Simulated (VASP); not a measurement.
# Tb3Si2F (P6/mmm) in VASP: relaxation of cell and atoms with PBE

Aim: the relaxation of cell and atoms of Tb3Si2F with PBE.

All numbers are computed with VASP 6.6.1; they aren't measurements. Logs are shortened: lines on timing, memory, paths and dates and some standing lists are left out, and cuts for length are marked.

### 1 The cell of the first run

The structure is hexagonal, space group P6/mmm (No. 191). The conventional cell has a = 4.711 Å, b = 4.711 Å, c = 10.815 Å, α = 90.00°, β = 90.00°, γ = 120.00°. Tb (site symmetry 6mm) has 1 F at 2.14 Å within 2.8 Å. Tb (site symmetry 6/mmm) has 6 Si at 2.72 Å and 2 Tb at 3.26 Å within 3.6 Å. Si (site symmetry -6m2) has 3 Tb at 2.72 Å and 3 Si at 2.72 Å within 3.6 Å. Within 2.8 Å of F (site symmetry 6/mmm) lie 2 Tb at 2.14 Å.

The cell was generated, and may not be a known phase.

### 2 Relaxation of cell and atoms, PBE

INCAR reads:

```
PREC = Accurate ; ENCUT = 600
EDIFF = 1E-7 ; ISMEAR = 0
SIGMA = 0.1 ; LREAL = F
LASPH = T ; NELM = 200
ALGO = Normal ; ISIF = 3
LWAVE = F ; LCHARG = F
GGA = PE ; IBRION = 2
NSW = 100 ; EDIFFG = -0.01
GGA_COMPAT = F ; NELMIN = 4
LMAXMIX = 6
```

KPOINTS reads:

```
Automatic mesh
0
Gamma
  12 12 4
```

POSCAR reads:

```
Tb3Si2F
1.0
    4.7107425029      0.0000000000      0.0000000000
   -2.3553712514      4.0796226782      0.0000000000
    0.0000000000      0.0000000000     10.8153798826
Tb Si F
3 2 1
Direct
    0.0000000000      0.0000000000      0.1981151080
    0.0000000000      0.0000000000      0.8018848920
    0.0000000000      0.0000000000      0.5000000000
    0.3333333333      0.6666666667      0.5000000000
    0.6666666667      0.3333333333      0.5000000000
    0.0000000000      0.0000000000      0.0000000000
```

Potentials or basis: VASP PAW PBE potentials, release 64 (Tb_3, Si, F), 4f in core.

Launch:

```bash
$ cat potpaw_PBE.64/Tb_3/POTCAR potpaw_PBE.64/Si/POTCAR potpaw_PBE.64/F/POTCAR > POTCAR
$ mpirun -np 1 vasp_std > vasp.out
```

OUTCAR:

```text
PREC = Accurate
   ENCUT = 600
   EDIFF = 1E-7
   ISMEAR = 0
   LREAL = F
   LASPH = T
   NELM = 200
   ISIF = 3
   GGA = PE
   IBRION = 2
   NSW = 100
   EDIFFG = -0.01
   NELMIN = 4

 ion  position               nearest neighbor table
   1  0.000  0.000  0.198-   6 2.14   3 3.26
   2  0.000  0.000  0.802-   6 2.14   3 3.26
   3  0.000  0.000  0.500-   4 2.72   5 2.72   4 2.72   5 2.72   5 2.72   4 2.72   1 3.26   2 3.26

   4  0.333  0.667  0.500-   3 2.72   5 2.72   5 2.72   3 2.72   3 2.72   5 2.72
   5  0.667  0.333  0.500-   3 2.72   4 2.72   4 2.72   3 2.72   3 2.72   4 2.72
   6  0.000  0.000  0.000-   1 2.14   2 2.14

  LATTYP: Found a hexagonal cell.
 ALAT       =     4.7107425029
 C/A-ratio  =     2.2958970642

  Lattice vectors:

 A1 = (   4.7107425029,   0.0000000000,   0.0000000000)
 A2 = (  -2.3553712514,   4.0796226782,   0.0000000000)
 A3 = (   0.0000000000,   0.0000000000,  10.8153798826)

Analysis of symmetry for initial positions (statically):
=====================================================================
 Subroutine PRICEL returns:
 Original cell was already a primitive cell.

 Routine SETGRP: Setting up the symmetry group for a
 hexagonal supercell.

 Subroutine GETGRP returns: Found 24 space group operations
 (whereof 24 operations were pure point group operations)
 out of a pool of 24 trial point group operations.

The static configuration has the point symmetry D_6h.

Analysis of symmetry for dynamics (positions and initial velocities):
=====================================================================
 Subroutine PRICEL returns:
 Original cell was already a primitive cell.

 Routine SETGRP: Setting up the symmetry group for a
 hexagonal supercell.

 Subroutine GETGRP returns: Found 24 space group operations
 (whereof 24 operations were pure point group operations)
 out of a pool of 24 trial point group operations.

The dynamic configuration has the point symmetry D_6h.

 Subroutine INISYM returns: Found 24 space group operations
 (whereof 24 operations are pure point group operations),
 and found     1 'primitive' translations

----------------------------------------------------------------------------------------

                                     Primitive cell

  volume of cell :     207.8505

  direct lattice vectors                    reciprocal lattice vectors
     4.710742503  0.000000000  0.000000000     0.212280760  0.122560354  0.000000000
    -2.355371251  4.079622678  0.000000000     0.000000000  0.245120708  0.000000000
     0.000000000  0.000000000 10.815379883     0.000000000  0.000000000  0.092460922

  length of vectors
     4.710742503  4.710742503 10.815379883     0.245120708  0.245120708  0.092460922

  position of ions in fractional coordinates (direct lattice)
     0.000000000  0.000000000  0.198115108
     0.000000000  0.000000000  0.801884892
     0.000000000  0.000000000  0.500000000
     0.333333333  0.666666667  0.500000000
     0.666666667  0.333333333  0.500000000
     0.000000000  0.000000000  0.000000000

  ion indices of the primitive-cell ions
   primitive index   ion index
                 1           1
                 2           2
                 3           3
                 4           4
                 5           5
                 6           6

----------------------------------------------------------------------------------------

 KPOINTS: Automatic mesh

Automatic generation of k-mesh.
 Grid dimensions read from file:
 generate k-points for:   12   12    4

 Generating k-lattice:

  Cartesian coordinates                     Fractional coordinates (reciprocal lattice)
     0.017690063  0.010213363  0.000000000     0.083333333  0.000000000  0.000000000
     0.000000000  0.020426726  0.000000000     0.000000000  0.083333333  0.000000000
     0.000000000  0.000000000  0.023115231     0.000000000  0.000000000  0.250000000

  Length of vectors
     0.020426726  0.020426726  0.023115231

  Shift w.r.t. Gamma in fractional coordinates (k-lattice)
     0.000000000  0.000000000  0.000000000

 Subroutine IBZKPT returns following result:
 ===========================================

 Found     57 irreducible k-points:

 Following reciprocal coordinates:
            Coordinates               Weight
  0.000000  0.000000  0.000000      1.000000
  0.083333 -0.000000  0.000000      6.000000
  0.166667  0.000000  0.000000      6.000000
  0.250000  0.000000  0.000000      6.000000
  0.333333  0.000000  0.000000      6.000000
  0.416667  0.000000  0.000000      6.000000
[... 16 lines left out ...]
  0.250000  0.000000  0.250000     12.000000
  0.333333  0.000000  0.250000     12.000000
 [... further k-points ...]
   k-points           NKPTS =     57   k-points in BZ     NKDIM =     57   number of bands    NBANDS=     25
   number of dos      NEDOS =    301   number of ions     NIONS =      6
   total plane-waves  NPLWV = 144000
   dimension x,y,z NGX =    40 NGY =   40 NGZ =   90
   dimension x,y,z NGXF=    80 NGYF=   80 NGZF=  180
   ions per type =               3   2   1
   NGX,Y,Z   is equivalent  to a cutoff of  14.12, 14.12, 13.83 a.u.
   NGXF,Y,Z  is equivalent  to a cutoff of  28.23, 28.23, 27.67 a.u.
 SYSTEM =  unknown system
   PREC   = accura    normal or accurate (medium, high low for compatibility)
   ISTART =      0    job   : 0-new  1-cont  2-samecut
   ICHARG =      2    charge: 1-file 2-atom 10-const
   ISPIN  =      1    spin polarized calculation?
   LNONCOLLINEAR =      F non collinear calculations
   LSORBIT =      F    spin-orbit coupling
   LASPH  =      T    aspherical Exc in radial PAW
   ENCUT  =  600.0 eV  44.10 Ry    6.64 a.u.   9.41  9.41 21.60*2*pi/ulx,y,z
   NELM   =    200;   NELMIN=  4; NELMDL= -5     # of ELM steps
   EDIFF  = 0.1E-06   stopping-criterion for ELM
   LREAL  =      F    real-space projection
   EDIFFG = -.1E-01   stopping-criterion for IOM
   NSW    =    100    number of steps for IOM
   IBRION =      2    ionic relax: 0-MD 1-quasi-New 2-CG
   NFREE  =      1    steps in history (QN), initial steepest desc. (CG)
   ISIF   =      3    stress and relaxation
   ISYM   =      2    0-nonsym 1-usesym 2-fastsym
   POTIM  = 0.5000    time-step for ionic-motion
   TEBEG  =    0.0;   TEEND  =   0.0 temperature during run
   PSTRESS=    0.0 pullay stress
   NELECT =      42.0000    total number of electrons
   NUPDOWN=      -1.0000    fix difference up-down
   EMIN   =  10.00;   EMAX   =-10.00  energy-range for DOS
   EFERMI =   0.00;   METHOD = LEGACY
   ISMEAR =     0;   SIGMA  =   0.10  broadening in eV -4-tet -1-fermi 0-gaus
   EFERMI_NEDOS =   21; number of points for ismear=-14 and -15
   IALGO  =     38    algorithm
   IMIX   =      4    mixing-type and parameters
     AMIX     =   0.40;   BMIX     =  1.00
     AMIX_MAG =   1.60;   BMIX_MAG =  1.00
  volume/ion in A,a.u.               =      34.64       233.77
  Fermi-wavevector in a.u.,A,eV,Ry     =   0.960670  1.815403 12.556637  0.922887
  Thomas-Fermi vector in A             =   2.089975
   LORBIT       =      0    0 simple, 1 ext, 2 COOP (PROOUT), +10 PAW based schemes
   GGA     = PE    functional components
   LHFCALC =     F    Hartree Fock is set to
   AEXX    =    0.0000 exact exchange contribution
   IVDW    =     0    specifies the selected vdW correction
   LEPSILON=     F    determine dielectric tensor
   LRPA    =     F    only Hartree local field effects (RPA)
 conjugate gradient relaxation of ions
 non-spin polarized calculation
 Gauss-broadening in eV      SIGMA  =   0.10
  energy-cutoff  :      600.00
  volume of cell :      207.85
 maximum number of plane-waves:      6979
 NGX is ok and might be reduce to    40
   NGX = 19   NGY = 19   NGZ = 43

--------------------------------------- Ionic step        1  -------------------------------------------

 number of electron      42.0000001 magnetization

 Free energy of the ion-electron system (eV)
  ---------------------------------------------------
  ext. energy  EPLUGINS =         0.00000000
  ---------------------------------------------------
  free energy    TOTEN  =       -26.31884161 eV

  energy without entropy =      -26.27386625  energy(sigma->0) =      -26.29635393

------------------------ aborting loop because EDIFF is reached ----------------------------------------

  FORCE on cell =-STRESS in cart. coord.  units (eV):
  Direction    XX          YY          ZZ          XY          YZ          ZX
  --------------------------------------------------------------------------------------
  -------------------------------------------------------------------------------------
  Total        0.4810497      0.4810497      1.1209914      0.0000000      0.0000000     -0.0000000
  in kB        3.7080823      3.7080823      8.6409547      0.0000000      0.0000000     -0.0000000
  external PRESSURE =       5.3523731 kB  Pullay stress =       0.0000000 kB
[... 305 lines left out ...]
  energy  without entropy=      -26.2809756146  energy(sigma->0) =      -26.30412829

--------------------------------------- Ionic step        9  -------------------------------------------

 number of electron      41.9999997 magnetization

 Free energy of the ion-electron system (eV)
  ---------------------------------------------------
  ext. energy  EPLUGINS =         0.00000000
  ---------------------------------------------------
  free energy    TOTEN  =       -26.32725937 eV

  energy without entropy =      -26.28129317  energy(sigma->0) =      -26.30427627

 E-fermi :   2.2675     XC(G=0):  -8.0236

 val. band max:        2.2669177742   @ k =   0.4167   0.0833   0.0000
 cond. band min:       2.2686083746   @ k =   0.1667   0.1667   0.0000
 fundamental gap:      0.0016906004
 Fermi energy:         2.2675355290

 k-point     1 :       0.0000    0.0000    0.0000
  band No.  band energies     occupation
      1     -24.6839      2.00000
      2     -22.4794      2.00000
      3     -22.3841      2.00000
      4     -22.3841      2.00000
      5     -22.3789      2.00000
      6     -22.3789      2.00000
[... 661 lines left out ...]
     24       2.7554      0.00000
     25       2.9099      0.00000

 [... further k-points ...]

------------------------ aborting loop because EDIFF is reached ----------------------------------------

  FORCE on cell =-STRESS in cart. coord.  units (eV):
  Direction    XX          YY          ZZ          XY          YZ          ZX
  --------------------------------------------------------------------------------------
  -------------------------------------------------------------------------------------
  Total        0.0299212      0.0299212      0.0528443      0.0000000      0.0000000     -0.0000000
  in kB        0.2277341      0.2277341      0.4022042      0.0000000      0.0000000     -0.0000000
  external PRESSURE =       0.2858908 kB  Pullay stress =       0.0000000 kB
[... 21 lines left out ...]
  FREE ENERGIE OF THE ION-ELECTRON SYSTEM (eV)
  ---------------------------------------------------
  free  energy   TOTEN  =       -26.3272593734 eV

  energy  without entropy=      -26.2812931656  energy(sigma->0) =      -26.30427627

 reached required accuracy - stopping structural energy minimisation
```

Run time: 40 min. Hardware: 1 thread of Intel Xeon Platinum 8259CL at 2.50GHz (Skylake/Cascade Lake), shared host; peak memory 0.62 GiB.

Results:

* Free energy: -26.3273 eV
* Relaxed volume: 35.08 Å³/atom
* Relaxed cell: a = 4.734 Å, b = 4.734 Å, c = 10.845 Å, α = 90.00°, β = 90.00°, γ = 120.00°
* Space group after relaxing (to 0.1 Å): P6/mmm (No. 191)
* Energy gained by relaxing: 1.4 meV/atom
* Ionic steps: 9
* Pressure after relaxing: 0.0 GPa
* Largest force after relaxing: 0.007 eV/Å
* Band gap on the k mesh: zero (bands 21 and 22 overlap by 0.40 eV)

Forces in eV/Å, atoms in the order of the input:
```
Tb   0.000  0.000 -0.007
Tb   0.000  0.000  0.007
Tb   0.000  0.000  0.000
Si   0.000  0.000  0.000
Si   0.000  0.000  0.000
F    0.000  0.000  0.000
```

The path:
| step | energy change (eV) | largest force (eV/Å) | pressure (GPa) | volume (Å³) |
| --- | --- | --- | --- | --- |
| 1 | 0.0000 | 0.2422 | 0.54 | 207.85 |
| 2 | -0.0071 | 0.0430 | -0.08 | 211.35 |
| 3 | -0.0076 | 0.0134 | 0.04 | 210.60 |
| 4 | -0.0082 | 0.0228 | 0.00 | 211.06 |
| 5 | -0.0083 | 0.0258 | -0.03 | 211.21 |
| 6 | -0.0083 | 0.0271 | -0.03 | 211.27 |
| 7 | -0.0084 | 0.0202 | -0.02 | 211.12 |
| 8 | -0.0084 | 0.0111 | 0.00 | 210.91 |
| 9 | -0.0084 | 0.0071 | 0.03 | 210.50 |

Final structure:
```yaml
crystal:
  lattice:
    - [4.73423, 0.00000, 0.00000]
    - [-2.36711, 4.09996, 0.00000]
    - [0.00000, 0.00000, 10.84509]
  atoms:
    - { symbol: Tb, position: [0.00000, 0.00000, 0.19984] }
    - { symbol: Tb, position: [0.00000, 0.00000, 0.80016] }
    - { symbol: Tb, position: [0.00000, 0.00000, 0.50000] }
    - { symbol: Si, position: [0.33333, 0.66667, 0.50000] }
    - { symbol: Si, position: [0.66667, 0.33333, 0.50000] }
    - { symbol: F, position: [0.00000, 0.00000, 0.00000] }
```

Levels at points of the mesh, in eV from the Fermi level:
| k point | band 17 | band 18 | band 19 | band 20 | band 21 | band 22 | band 23 | band 24 | band 25 |
| --- | --- | --- | --- | --- | --- | --- | --- | --- | --- |
| (0.00, 0.00, 0.00) | -3.49 | -3.42 | -2.60 | -0.83 | -0.47 | 0.59 | 0.59 | 0.75 | 0.75 |
| (0.50, 0.00, 0.00) | -2.60 | -2.02 | -1.30 | -0.91 | -0.05 | 0.08 | 0.10 | 0.57 | 0.73 |
| (0.00, 0.00, 0.50) | -3.55 | -3.49 | -2.19 | -1.42 | -0.02 | 0.67 | 0.67 | 0.78 | 0.78 |
| (0.50, 0.00, 0.50) | -2.60 | -1.99 | -1.43 | -0.62 | 0.10 | 0.20 | 0.29 | 0.43 | 0.62 |

Caveat: spin-orbit coupling is left out, which moves the levels of the heavy elements; the 4f electrons are frozen in the core, so they carry no moment and show no levels; the run has no spin polarisation.
